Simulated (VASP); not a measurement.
A run of VASP 6.6.1 is set up as follows.

INCAR

```
SYSTEM = SmO2
PREC = Accurate
ENCUT = 600
EDIFF = 1E-7
ISMEAR = 0
SIGMA = 0.1
LREAL = .FALSE.
LASPH = .TRUE.
NELM = 200
ALGO = Normal
ISIF = 3
LWAVE = .FALSE.
LCHARG = .FALSE.
GGA = PE
IBRION = 2
NSW = 100
EDIFFG = -0.01
GGA_COMPAT = .FALSE.
NELMIN = 4
LMAXMIX = 6
```

KPOINTS

```
Automatic mesh
0
G
  12 12 12
  0 0 0
```

Contents of POSCAR:

```
SmO2
1.0
    3.6857764380      0.0000000000      0.0000000000
   -1.8428882190      3.1919760279      0.0000000000
    0.0000000000      0.0000000000      4.2350872911
Sm O
1 2
Direct
    0.0000000000      0.0000000000      0.0000000000
    0.6666666667      0.3333333333      0.2295723596
    0.3333333333      0.6666666667      0.7704276404
```

Potentials or basis: VASP PAW PBE potentials, release 64 (Sm_3, O), 4f in core.

The run is started by

```bash
$ cat potpaw_PBE.64/Sm_3/POTCAR potpaw_PBE.64/O/POTCAR > POTCAR
$ mpirun -np 1 vasp_std > vasp.out
```

Task: What does it give for the relaxed cell?

Result: a = 3.695 Å, b = 3.695 Å, c = 4.183 Å, α = 90.00°, β = 90.00°, γ = 120.00°.

Task: What does it give for the space group after relaxing (to 0.1 Å)?

Result: P-3m1 (No. 164).

The path:
```tsv
step	energy change (eV)	largest force (eV/Å)	pressure (GPa)	volume (Å³)
1	0.0000	0.0608	0.72	49.83
2	0.0000	0.0465	-0.81	50.37
3	-0.0009	0.0069	-0.05	50.10
4	-0.0009	0.0086	-0.05	50.07
5	-0.0010	0.0139	-0.04	49.98
6	-0.0010	0.0245	-0.01	49.80
7	-0.0011	0.0218	-0.01	49.77
8	-0.0011	0.0139	0.00	49.66
9	-0.0011	0.0023	0.02	49.46
```

Caveat: spin-orbit coupling is left out, which moves the levels of the heavy elements; the 4f electrons are frozen in the core, so they carry no moment and show no levels; an odd number of electrons without spin polarisation forces a metal; a magnetic or distorted state may lie lower; the run has no spin polarisation. Spin polarisation is off, so any magnetic state and its effect on volume and gap are missing.

Timing: the PBE cell relaxation behind this (3 atoms in its input) took 7.5 min (wall time) on one MPI rank of AMD EPYC 9R45 (Zen 5). The host was shared, so the time is rough.
